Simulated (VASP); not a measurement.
Input of a VASP 6.6.1 run:

Contents of INCAR:

```
SYSTEM = Sc3GaN
PREC = Accurate
ENCUT = 520
EDIFF = 1E-6
ISMEAR = 1
SIGMA = 0.1
LREAL = .FALSE.
LASPH = .TRUE.
NELM = 120
ALGO = Normal
ISIF = 2
LWAVE = .FALSE.
LCHARG = .FALSE.
LDIPOL = .TRUE.
IDIPOL = 3
DIPOL = 0.5 0.5 0.528
GGA = PE
IVDW = 13
NBANDS = 34
GGA_COMPAT = .FALSE.
NELMDL = -8
```

KPOINTS

```
Automatic mesh
0
G
  8 8 1
  0 0 0
```

File POSCAR:

```
Sc3GaN
1.0
    3.2009321941      0.0000000000      0.0000000000
   -1.6004660971      2.7720885958      0.0000000000
    0.0000000000      0.0000000000     22.0120043031
Sc Ga N
3 1 1
Direct
    0.3333333333      0.6666666667      0.3180082969
    0.6666666667      0.3333333333      0.4342156983
    0.3333333333      0.6666666667      0.5600167911
    1.0000000000      0.0000000000      0.6615261260
    0.3333333333      0.6666666667      0.6669283930
```

Potentials or basis: VASP PAW PBE potentials, release 64 (Sc_sv, Ga_d, N).

Run with:

```bash
$ cat potpaw_PBE.64/Sc_sv/POTCAR potpaw_PBE.64/Ga_d/POTCAR potpaw_PBE.64/N/POTCAR > POTCAR
$ mpirun -np 1 vasp_std > vasp.out
```

Problem. Predict the largest force.

Solution. 0.066 eV/Å.

Problem. What does it give for the dispersion energy per atom?

Solution. -0.250 eV.

Forces in eV/Å, atoms in the order of the input:
```
Sc   0.000  0.000 -0.049
Sc   0.000  0.000  0.066
Sc   0.000  0.000 -0.028
Ga   0.000  0.000  0.004
N    0.000  0.000  0.006
```

Time and hardware: the PBE+D4 single point behind this (5 atoms in its input) took 3.4 min of wall time on one MPI rank of Intel Xeon (Emerald Rapids). The host was shared with other jobs, which can slow a run.
